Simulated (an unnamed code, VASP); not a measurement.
## One calculation of SnO2, two programs

```xyz
6
Lattice="4.7380 0.0000 0.0000 0.0000 4.7380 0.0000 0.0000 0.0000 3.1865" Properties=species:S:1:pos:R:3 pbc="T T T"
Sn    0.0000    0.0000    0.0000
Sn    2.3690    2.3690    1.5933
O     1.4525    1.4525    0.0000
O     0.9165    3.8215    1.5933
O     3.2855    3.2855    0.0000
O     3.8215    0.9165    1.5933
```

Alike in both runs: task relaxation of the atoms; functional PBE; k mesh 6 × 6 × 10; occupations gaussian, width 0.05 eV; no spin polarisation.

```csv
,VASP,unnamed code
version,VASP 6.6.1,unnamed code
potentials or method,"VASP PAW PBE potentials, release 64 (Sn_d, O)","scalar-relativistic, plane waves, PAW"
plane-wave cutoff (eV),520,420
valence electrons in the cell,52,52
```

|  | VASP | unnamed code | unnamed code less VASP |
| --- | --- | --- | --- |
| gap on the k mesh at the Fermi level, each at its own relaxed structure (eV) | 1.23 | 1.25 | +0.012 |

The unnamed code's warnings: stress scf threshold loose.

How long it took:

- unnamed code: 28 s of wall time on 1 thread of an Intel Xeon at 2.7 GHz, started by `dft run input.yaml --threads 1 --pin off --max-ram 2560MiB --backend cpu --events-out ev --progress --plain --runs-dir out`.

Each run was timed once on a shared host, so it is rough. The unnamed code's time covers its whole relaxation, of 3 steps. The unnamed code was a development build. These times show the scale of the cost.
